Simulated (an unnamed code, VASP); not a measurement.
Sn5H in VASP and in the unnamed code

```xyz
6
Lattice="0.0000 4.2364 4.2364 4.2364 0.0000 4.2364 4.2364 4.2364 0.0000" Properties=species:S:1:pos:R:3 pbc="T T T"
Sn    7.4223    5.2870    5.2870
Sn    7.4223    7.4223    7.4223
Sn    2.1182    2.1182    2.1182
Sn    5.2870    5.2870    7.4223
Sn    5.2870    7.4223    5.2870
H     4.2364    4.2364    4.2364
```

Change from the starting cell: species swapped into the HfNi5 type (F-43m, No. 216).

Alike in both runs: task single point; functional PBE; k mesh 4 × 4 × 4; occupations gaussian, width 0.1 eV; no spin polarisation.

|  | VASP | unnamed code |
| --- | --- | --- |
| version | VASP 6.6.1 | unnamed code |
| potentials or method | VASP PAW PBE potentials, release 64 (Sn_d, H) | scalar-relativistic, plane waves, PAW |
| plane-wave cutoff (eV) | 520 | 420 |
| valence electrons in the cell | 71 | 71 |

VASP gave:

* gap on the k mesh at the Fermi level (eV): none
* pressure (GPa): 4.7
* rms of the force components (eV/Å): 0.217

Q: Estimate the unnamed code's values.

A: gap on the k mesh at the Fermi level (eV): none; pressure (GPa): 4.7; rms of the force components (eV/Å): 0.216.

Atom by atom the forces differ by 0.001 eV/Å (rms over components). A gap of «none» marks a metal or a gap that the smearing closes. With one functional, cell and mesh, what is left measures potentials, basis and numerics.

Run times:

|  | VASP | unnamed code |
| --- | --- | --- |
| wall time | not given | 9.2 s |
| run on | 1 core | 1 thread |
| processor | virtual AMD Turin | AMD EPYC (Zen 3) |
| launch command | `mpirun -np 1 vasp_std > vasp.out` | `dft run input.yaml --threads 1 --pin off --max-ram 2560MiB --backend cpu --events-out ev --progress --plain --runs-dir out` |

Each time is that of a single run on a shared host, so it is rough. A run may also have computed things that aren't shown. The unnamed code was a development build. These times show the scale of the cost.
